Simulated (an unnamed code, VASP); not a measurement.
## Two plane-wave programs on SnO

Contents of INCAR:

```
SYSTEM = SnO
PREC     = Accurate       ! precision mode
ENCUT    = 520            ! plane-wave cutoff, eV
EDIFF    = 1E-6           ! SCF threshold, eV
ISMEAR   = 0              ! smearing method
SIGMA    = 0.05           ! smearing width, eV
LREAL    = .FALSE.        ! projectors in reciprocal space
LASPH    = .TRUE.         ! aspherical terms in the spheres
NELM     = 120            ! most SCF steps
ALGO     = Normal         ! electronic algorithm
ISIF     = 2              ! what is computed and relaxed
LWAVE    = .FALSE.        ! write WAVECAR
LCHARG   = .FALSE.        ! write CHGCAR
LDIPOL   = .TRUE.       
IDIPOL   = 3            
DIPOL    = 0.5 0.5 0.399
GGA      = PE             ! functional
IVDW     = 12             ! dispersion correction
NBANDS   = 50             ! bands
GGA_COMPAT= .FALSE.      
NELMDL   = -8
```

Contents of KPOINTS:

```
regular mesh
0
G
  7 7 1
  0 0 0
```

POSCAR

```
SnO
1.0
    3.8201713480      0.0000000000      0.0000000000
    0.0000000000      3.8201713480      0.0000000000
    0.0000000000      0.0000000000     22.2260704682
Sn O
4 4
Direct
    0.5000000000      0.0000000000      0.2024649389
    0.0000000000      0.5000000000      0.3087831132
    0.1250000000      0.6250000000      0.4887519478
   -0.3750000000      1.1250000000      0.5950701221
    0.0000000000      0.0000000000      0.2556240261
    0.5000000000      0.5000000000      0.2556240261
   -0.3750000000      0.6250000000      0.5419110350
    0.1250000000      1.1250000000      0.5419110350
```

Input for the unnamed code:

```yaml
crystal:
  lattice:
    - [3.820171348, 0.0, 0.0]
    - [0.0, 3.820171348, 0.0]
    - [0.0, 0.0, 22.2260704682]
  atoms:
    - { symbol: Sn, position: [0.5, 0.0, 0.2024649389] }
    - { symbol: O, position: [0.0, 0.0, 0.2556240261] }
    - { symbol: O, position: [0.5, 0.5, 0.2556240261] }
    - { symbol: Sn, position: [0.0, 0.5, 0.3087831132] }
    - { symbol: Sn, position: [0.125, 0.625, 0.4887519478] }
    - { symbol: O, position: [-0.375, 0.625, 0.541911035] }
    - { symbol: O, position: [0.125, 1.125, 0.541911035] }
    - { symbol: Sn, position: [-0.375, 1.125, 0.5950701221] }
basis:
  ecutwfc: 420
kpoints:
  mp_grid: { grid: [7, 7, 1] }
hamiltonian:
  xc: pbe
  pseudopotentials: { kind: paw, paw: { folder: soft_1 } }
  dispersion: d3bj
scf:
  occupations: { method: gaussian, width: 0.05 }
output:
  forces: true
  eigenvalues: true
efield:
  axis: 3
  dipole_correction: true
  ramp_width: 0.04
```

Alike in both runs: task single point; functional PBE; dispersion D3(BJ); k mesh 7 × 7 × 1; occupations gaussian, width 0.05 eV; no spin polarisation.

|  | VASP | unnamed code |
| --- | --- | --- |
| version | VASP 6.6.1 | unnamed code |
| potentials or method | VASP PAW PBE potentials, release 64 (Sn_d, O) | scalar-relativistic, plane waves, PAW |
| plane-wave cutoff (eV) | 520 | 420 |
| valence electrons in the cell | 80 | 80 |

|  | VASP | unnamed code | unnamed code less VASP |
| --- | --- | --- | --- |
| gap on the k mesh at the Fermi level (eV) | 2.29 | 2.30 | +0.007 |
| least direct gap on the mesh (eV) | 2.50 | 2.54 | +0.042 |
| rms of the force components (eV/Å) | 0.031 | 0.039 | +0.0080 |

How long it took:

|  | unnamed code | VASP |
| --- | --- | --- |
| wall time | 25 s | not given |
| run on | 1 thread | 1 core |
| processor | Arm Neoverse V2 | virtual AMD Turin |
| launch command | `dft run input.yaml --threads 1 --pin off --max-ram 3072MiB --backend cpu --events-out ev --progress --plain --runs-dir out` | `mpirun -np 1 vasp_std > vasp.out` |

Each time is that of a single run on a shared host, so it is rough. A time includes anything else that the run computed. The unnamed code was a development build.
